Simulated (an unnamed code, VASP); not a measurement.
# Two plane-wave programs on C

INCAR

```
  PREC = Accurate
  ENCUT = 520
  EDIFF = 1E-6
  ISMEAR = 0
  SIGMA = 0.03
  LREAL = F
  LASPH = T
  NELM = 100
  ALGO = Normal
  ISIF = 2
  LWAVE = F
  LCHARG = F
  GGA = PE
  IVDW = 12
  NBANDS = 11
```

File KPOINTS:

```
Automatic mesh
0
Gamma
  16 16 16
```

POSCAR

```
C
1.0
    0.0000000000      2.1621849493      3.4425960629
    1.2490042705      0.0000000000      3.4425960629
    1.2490042705      2.1621849493      0.0000000000
C
2
Direct
    0.2018401999      0.7981598001      0.2018401999
    0.7981598001      0.2018401999      0.7981598001
```

Input for the unnamed code:

```yaml
crystal:
  lattice:
    - [0.0, 2.1621849493, 3.4425960629]
    - [1.2490042705, 0.0, 3.4425960629]
    - [1.2490042705, 2.1621849493, 0.0]
  atoms:
    - { symbol: C, position: [0.2018401999, 0.7981598001, 0.2018401999] }
    - { symbol: C, position: [0.7981598001, 0.2018401999, 0.7981598001] }
basis:
  ecutwfc: 520.0
kpoints:
  mp_grid: { grid: [16, 16, 16] }
hamiltonian:
  xc: pbe
  pseudopotentials: { kind: paw, paw: { folder: soft_1 } }
  dispersion: d3bj
scf:
  occupations: { method: gaussian, width: 0.03 }
output:
  forces: true
  stress: true
  eigenvalues: true
```

Alike in both runs: task single point; functional PBE; dispersion D3(BJ); k mesh 16 × 16 × 16; occupations gaussian, width 0.03 eV; no spin polarisation.

|  | VASP | unnamed code |
| --- | --- | --- |
| version | VASP 6.6.1 | unnamed code |
| potentials or method | VASP PAW PBE potentials, release 64 (C) | scalar-relativistic, plane waves, PAW |
| plane-wave cutoff (eV) | 520 | 520 |
| valence electrons in the cell | 8 | 8 |

|  | VASP | unnamed code | unnamed code less VASP |
| --- | --- | --- | --- |
| gap on the k mesh at the Fermi level (eV) | none | none | - |
| pressure (GPa) | 13.2 | 13.1 | -0.11 |
| traceless stress, the component that is largest in VASP (GPa) | 22.63 | 22.35 | -0.285 |
| rms of the force components (eV/Å) | 4.269 | 4.275 | +0.0052 |

Atom by atom the forces differ by 0.005 eV/Å (rms over components). A gap of «none» marks a metal or a gap that the smearing closes.

Time and hardware:

|  | unnamed code | VASP |
| --- | --- | --- |
| wall time | 3.4 s | not given |
| run on | 1 thread | 1 core |
| processor | AMD EPYC 9R45 (Zen 5) | Intel Xeon 6975P-C (Granite Rapids) |
| launch command | `dft run input.yaml --threads 1 --pin off --max-ram 2048MiB --backend cpu --events-out ev --progress --plain --runs-dir out` | `mpirun -np 1 vasp_std > vasp.out` |

Each time is that of a single run on a shared host, so it is rough. A time includes anything else that the run computed. The unnamed code was a development build. These times show the scale of the cost.
